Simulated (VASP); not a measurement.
# DyBe2F2 (Cmmm) in VASP: notebook

DyBe2F2 is run at these levels: PBE; tasks: relaxation of cell and atoms, single point.

All numbers are computed with VASP 6.6.1; they aren't measurements. Logs are shortened: lines on timing, memory, paths and dates and some standing lists are left out, and cuts for length are marked.

### 1 The cell of the first run

Symmetry: Cmmm, No. 65, orthorhombic system. The conventional cell has a = 3.792 Å, b = 10.790 Å, c = 5.807 Å, α = 90.00°, β = 90.00°, γ = 90.00°. Within 3.0 Å of Dy (site symmetry mmm) lie 4 F at 2.28 Å and 2 Be at 2.91 Å. Be (site symmetry m2m) has 2 Be at 1.94 Å within 2.6 Å. Within 3.0 Å of F (site symmetry mm2) lie 2 Dy at 2.28 Å and 1 F at 2.52 Å and 2 Be at 2.78 Å.

The cell was built from a structure type or drawn by symmetry, and may not be a known phase.

### 2 Relaxation of cell and atoms, PBE

File INCAR:

```
SYSTEM = DyBe2F2
  PREC = Accurate
  ENCUT = 600
  EDIFF = 1E-7
  ISMEAR = 0
  SIGMA = 0.1
  LREAL = .False.
  LASPH = .True.
  NELM = 200
  ALGO = Normal
  ISIF = 3
  LWAVE = .False.
  LCHARG = .False.
  GGA = PE
  IBRION = 2
  NSW = 90
  EDIFFG = -0.04
  GGA_COMPAT = .False.
  NELMIN = 4
  LMAXMIX = 6
```

File KPOINTS:

```
Automatic mesh
0
Gamma
  6 6 4
  0 0 0
```

File POSCAR:

```
DyBe2F2
1.0
    1.8961983170     -5.3950350879      0.0000000000
    1.8961983170      5.3950350879      0.0000000000
    0.0000000000      0.0000000000      5.8065311001
Dy Be F
1 2 2
Direct
    0.0000000000      0.0000000000      0.5000000000
    0.7299701412      0.2700298588      0.5000000000
    0.2700298588      0.7299701412      0.5000000000
    0.5000000000      0.5000000000      0.7168441882
    0.5000000000      0.5000000000      0.2831558118
```

Potentials or basis: VASP PAW PBE potentials, release 64 (Dy_3, Be, F), 4f in core.

The run is started by

```sh
$ cat potpaw_PBE.64/Dy_3/POTCAR potpaw_PBE.64/Be/POTCAR potpaw_PBE.64/F/POTCAR > POTCAR
$ mpirun -np 1 vasp_std > vasp.out
```

OUTCAR:

```text
SYSTEM = DyBe2F2
   PREC = Accurate
   ENCUT = 600
   EDIFF = 1E-7
   ISMEAR = 0
   LREAL = .False.
   LASPH = .True.
   NELM = 200
   ISIF = 3
   GGA = PE
   IBRION = 2
   NSW = 90
   EDIFFG = -0.04
   NELMIN = 4

 ion  position               nearest neighbor table
   1  0.000  0.000  0.500-   4 2.28   5 2.28   4 2.28   5 2.28   2 2.91   3 2.91
   2  0.730  0.270  0.500-   3 1.94   3 1.94   1 2.91
   3  0.270  0.730  0.500-   2 1.94   2 1.94   1 2.91
   4  0.500  0.500  0.717-   1 2.28   1 2.28
   5  0.500  0.500  0.283-   1 2.28   1 2.28

  LATTYP: Found a base centered orthorhombic cell.
 ALAT       =     3.7923966340
 B/A-ratio  =     2.8451850418
 C/A-ratio  =     1.5310980524

  Lattice vectors:

 A1 = (   1.8961983170,  -5.3950350879,   0.0000000000)
 A2 = (   1.8961983170,   5.3950350879,   0.0000000000)
 A3 = (   0.0000000000,   0.0000000000,   5.8065311001)

Analysis of symmetry for initial positions (statically):
=====================================================================
 Subroutine PRICEL returns:
 Original cell was already a primitive cell.

 Routine SETGRP: Setting up the symmetry group for a
 base centered orthorhombic supercell.

 Subroutine GETGRP returns: Found  8 space group operations
 (whereof  8 operations were pure point group operations)
 out of a pool of  8 trial point group operations.

The static configuration has the point symmetry D_2h.

Analysis of symmetry for dynamics (positions and initial velocities):
=====================================================================
 Subroutine PRICEL returns:
 Original cell was already a primitive cell.

 Routine SETGRP: Setting up the symmetry group for a
 base centered orthorhombic supercell.

 Subroutine GETGRP returns: Found  8 space group operations
 (whereof  8 operations were pure point group operations)
 out of a pool of  8 trial point group operations.

The dynamic configuration has the point symmetry D_2h.

 Subroutine INISYM returns: Found  8 space group operations
 (whereof  8 operations are pure point group operations),
 and found     1 'primitive' translations

----------------------------------------------------------------------------------------
[... 119 lines left out ...]
     AMIX_MAG =   1.60;   BMIX_MAG =  1.00
  volume/ion in A,a.u.               =      23.76       160.34
  Fermi-wavevector in a.u.,A,eV,Ry     =   0.999051  1.887933 13.580025  0.998104
  Thomas-Fermi vector in A             =   2.131316
   LORBIT       =      0    0 simple, 1 ext, 2 COOP (PROOUT), +10 PAW based schemes
   GGA     = PE    functional components
   LHFCALC =     F    Hartree Fock is set to
   AEXX    =    0.0000 exact exchange contribution
   IVDW    =     0    specifies the selected vdW correction
   LEPSILON=     F    determine dielectric tensor
   LRPA    =     F    only Hartree local field effects (RPA)
 conjugate gradient relaxation of ions
 non-spin polarized calculation
 Gauss-broadening in eV      SIGMA  =   0.10
  energy-cutoff  :      600.00
  volume of cell :      118.80
 maximum number of plane-waves:      3999
 NGX is ok and might be reduce to    48
   NGX = 23   NGY = 23   NGZ = 23

--------------------------------------- Ionic step        1  -------------------------------------------

 number of electron      26.9999993 magnetization

 Free energy of the ion-electron system (eV)
  ---------------------------------------------------
  ext. energy  EPLUGINS =         0.00000000
  ---------------------------------------------------
  free energy    TOTEN  =       -21.89768172 eV

  energy without entropy =      -21.87789236  energy(sigma->0) =      -21.88778704

------------------------ aborting loop because EDIFF is reached ----------------------------------------

  FORCE on cell =-STRESS in cart. coord.  units (eV):
  Direction    XX          YY          ZZ          XY          YZ          ZX
  --------------------------------------------------------------------------------------
  -------------------------------------------------------------------------------------
  Total        0.3757996     -0.2283794     -0.0602324      0.0000000      0.0000000      0.0000000
  in kB        5.0680643     -3.0799434     -0.8122997      0.0000000      0.0000000      0.0000000
  external PRESSURE =       0.3919404 kB  Pullay stress =       0.0000000 kB
[... 98 lines left out ...]
  FREE ENERGIE OF THE ION-ELECTRON SYSTEM (eV)
  ---------------------------------------------------
  free  energy   TOTEN  =       -21.8990518182 eV

  energy  without entropy=      -21.8795164027  energy(sigma->0) =      -21.88928411

[... ionic steps 4 to 7 ...]

--------------------------------------- Ionic step        8  -------------------------------------------

 number of electron      27.0000001 magnetization

------------------------ aborting loop because EDIFF is reached ----------------------------------------
[... 73 lines left out ...]
--------------------------------------- Ionic step       10  -------------------------------------------

 number of electron      27.0000000 magnetization

 Free energy of the ion-electron system (eV)
  ---------------------------------------------------
  ext. energy  EPLUGINS =         0.00000000
  ---------------------------------------------------
  free energy    TOTEN  =       -21.90368710 eV

  energy without entropy =      -21.88736122  energy(sigma->0) =      -21.89552416

 E-fermi :   0.6158     XC(G=0):  -7.1042

 val. band max:        0.5812958331   @ k =   0.3333   0.3333   0.2500
 cond. band min:       0.6258294113   @ k =   0.3333   0.3333   0.5000
 fundamental gap:      0.0445335782
 Fermi energy:         0.6158473581

 k-point     1 :       0.0000    0.0000    0.0000
  band No.  band energies     occupation
      1     -24.7892      2.00000
      2     -23.9935      2.00000
      3     -23.4898      2.00000
      4     -23.4451      2.00000
      5     -22.3939      2.00000
      6      -6.5253      2.00000
[... 457 lines left out ...]
      4     -22.7225      2.00000
      5     -22.5951      2.00000
      6      -6.2896      2.00000
[... 9 lines left out ...]
     16       2.9029      0.00000
     17       3.1276      0.00000

 [... further k-points ...]

------------------------ aborting loop because EDIFF is reached ----------------------------------------

  FORCE on cell =-STRESS in cart. coord.  units (eV):
  Direction    XX          YY          ZZ          XY          YZ          ZX
  --------------------------------------------------------------------------------------
  -------------------------------------------------------------------------------------
  Total        0.0694101      0.0105535     -0.0389058      0.0000000      0.0000000      0.0000000
  in kB        0.9587750      0.1457781     -0.5374129      0.0000000      0.0000000      0.0000000
  external PRESSURE =       0.1890467 kB  Pullay stress =       0.0000000 kB
[... 20 lines left out ...]
  FREE ENERGIE OF THE ION-ELECTRON SYSTEM (eV)
  ---------------------------------------------------
  free  energy   TOTEN  =       -21.9036870980 eV

  energy  without entropy=      -21.8873612158  energy(sigma->0) =      -21.89552416

 reached required accuracy - stopping structural energy minimisation
```

CONTCAR:

```text
DyBe2F2
   1.00000000000000
     1.9102956336936709   -5.2772368772272991    0.0000000000000000
     1.9102956336936709    5.2772368772272991    0.0000000000000000
     0.0000000000000000    0.0000000000000000    5.7528002467329769
  Dy              Be              F
     1     2     2
Direct
     0.0000000000000000    1.0000000000000000    0.5000000000000000
     0.7287239708932011    0.2712760291067988    0.5000000000000000
     0.2712760291067988    0.7287239708932011    0.5000000000000000
     0.5000000000000000    0.5000000000000000    0.7169853454783898
     0.5000000000000000    0.5000000000000000    0.2830146545216103

  0.00000000E+00  0.00000000E+00  0.00000000E+00
  0.00000000E+00  0.00000000E+00  0.00000000E+00
  0.00000000E+00  0.00000000E+00  0.00000000E+00
  0.00000000E+00  0.00000000E+00  0.00000000E+00
  0.00000000E+00  0.00000000E+00  0.00000000E+00
```

Wall time 5.4 min (1 thread of Intel Xeon 6975P-C (Granite Rapids), shared host); peak memory 0.43 GiB.

Results:

```yaml
Free_energy: -21.9037 eV
Relaxed_volume: 23.20 Å³/atom
Relaxed_cell: a = 5.612 Å, b = 5.612 Å, c = 5.753 Å, α = 90.00°, β = 90.00°, γ = 140.20°
Space_group_after_relaxing_to_0.1_Å: Cmmm (No. 65)
Energy_gained_by_relaxing: 1.2 meV/atom
Ionic_steps: 10
Pressure_after_relaxing: 0.0 GPa
Largest_force_after_relaxing: 0.032 eV/Å
Band_gap_on_the_k_mesh: zero (an odd number of electrons rules out a gap without spin polarisation)
```

Forces on the atoms (eV/Å):
```
Dy   0.000  0.000  0.000
Be   0.000  0.032  0.000
Be   0.000 -0.032  0.000
F    0.000  0.000  0.032
F    0.000  0.000 -0.032
```

Step by step:
```tsv
step	energy change (eV)	largest force (eV/Å)	pressure (GPa)	volume (Å³)
1	0.0000	0.0261	0.04	118.80
2	-0.0013	0.0190	-0.22	118.90
3	-0.0014	0.0384	-0.36	118.96
4	-0.0022	0.0319	-0.35	118.62
5	-0.0041	0.0344	-0.32	117.60
6	-0.0033	0.0914	-0.19	115.55
7	-0.0047	0.0523	-0.28	116.84
8	-0.0056	0.0516	0.05	116.07
9	-0.0056	0.0516	0.05	116.07
10	-0.0060	0.0324	0.02	115.99
```

Final structure:
```
Dy Be F
1.0
     1.91030   -5.27724    0.00000
     1.91030    5.27724    0.00000
     0.00000    0.00000    5.75280
Dy Be F
1 2 2
Direct
  0.00000 0.00000 0.50000
  0.72872 0.27128 0.50000
  0.27128 0.72872 0.50000
  0.50000 0.50000 0.71699
  0.50000 0.50000 0.28301
```

Levels at points of the mesh, in eV from the Fermi level:
```
           k point  band 11  band 12  band 13  band 14  band 15  band 16
(0.00, 0.00, 0.00)    -5.01    -4.78    -0.58     0.24     0.82     1.83
(0.50, 0.00, 0.00)    -4.96    -3.18    -2.67     0.60     1.29     2.11
(0.50, 0.50, 0.00)    -4.78    -3.54    -1.82     0.13     0.20     2.12
(0.00, 0.00, 0.50)    -5.15    -4.91    -0.58    -0.37     0.83     2.47
(0.50, 0.00, 0.50)    -5.27    -3.15    -2.61     0.61     1.00     2.22
(0.50, 0.50, 0.50)    -5.14    -3.50    -1.74    -0.25     0.20     2.44
```

Caveat: spin-orbit coupling is left out, which moves the levels of the heavy elements; the 4f electrons are frozen in the core, so they carry no moment and show no levels; an odd number of electrons without spin polarisation forces a metal; a magnetic or distorted state may lie lower; the run has no spin polarisation. With open d or f shells a metallic result of PBE can be an artefact of self-interaction; +U or a hybrid may open a gap.

### 3 Single point, PBE

This run uses another cell than the first one, of 23.48 Å³/atom.

File INCAR:

```
ALGO = Normal
EDIFF = 1E-6
ENCUT = 600
GGA = PE
GGA_COMPAT = False
ISIF = 2
ISMEAR = 0
LASPH = True
LCHARG = False
LMAXMIX = 6
LREAL = False
LWAVE = False
NBANDS = 22
NELM = 200
PREC = Accurate
SIGMA = 0.1
```

File KPOINTS:

```
k-points
0
Gamma
  10 10 8
```

File POSCAR:

```
DyBe2F2
1.0
    1.9024707257     -5.3236069003      0.0000000000
    1.9024707257      5.3236069003      0.0000000000
    0.0000000000      0.0000000000      5.7950137104
Dy Be F
1 2 2
Direct
    0.0000000000      0.0000000000      0.5000000000
    0.7288476726      0.2711523274      0.5000000000
    0.2711523274      0.7288476726      0.5000000000
    0.5000000000      0.5000000000      0.7154005100
    0.5000000000      0.5000000000      0.2845994900
```

Potentials or basis: VASP PAW PBE potentials, release 64 (Dy_3, Be, F), 4f in core.

The run is started by

```sh
$ cat potpaw_PBE.64/Dy_3/POTCAR potpaw_PBE.64/Be/POTCAR potpaw_PBE.64/F/POTCAR > POTCAR
$ mpirun -np 1 vasp_std > vasp.out
```

Wall time 4.6 min (1 thread of Intel Xeon 6975P-C (Granite Rapids), shared host); peak memory 0.68 GiB.

The run converged. Its results:

```
Free energy            : -21.9160 eV
Pressure               : 0.2 GPa
Largest force          : 0.075 eV/Å
Band gap on the k mesh : zero (an odd number of electrons rules out a gap without spin polarisation)
```

Forces on the atoms (eV/Å):
```
Dy   0.000  0.000  0.000
Be   0.000  0.000  0.000
Be   0.000  0.000  0.000
F    0.000  0.000  0.075
F    0.000  0.000 -0.075
```

Stress tensor (GPa, compression positive):
```
 0.54  0.00  0.00
 0.00 -0.14  0.00
 0.00  0.00  0.12
```

Levels at points of the mesh, in eV from the Fermi level:
```
           k point  band 11  band 12  band 13  band 14  band 15  band 16
(0.00, 0.00, 0.00)    -5.01    -4.82    -0.53     0.21     0.73     1.86
(0.50, 0.00, 0.00)    -5.00    -3.17    -2.68     0.60     1.32     2.07
(0.50, 0.50, 0.00)    -4.82    -3.58    -1.84     0.12     0.21     2.14
(0.00, 0.00, 0.50)    -5.16    -4.92    -0.52    -0.37     0.75     2.49
(0.50, 0.00, 0.50)    -5.29    -3.14    -2.62     0.61     1.04     2.17
(0.50, 0.50, 0.50)    -5.16    -3.55    -1.76    -0.25     0.22     2.48
```

Caveat: spin-orbit coupling is left out, which moves the levels of the heavy elements; the 4f electrons are frozen in the core, so they carry no moment and show no levels; an odd number of electrons without spin polarisation forces a metal; a magnetic or distorted state may lie lower; the run has no spin polarisation. Spin polarisation is off, so any magnetic state and its effect on volume and gap are missing.
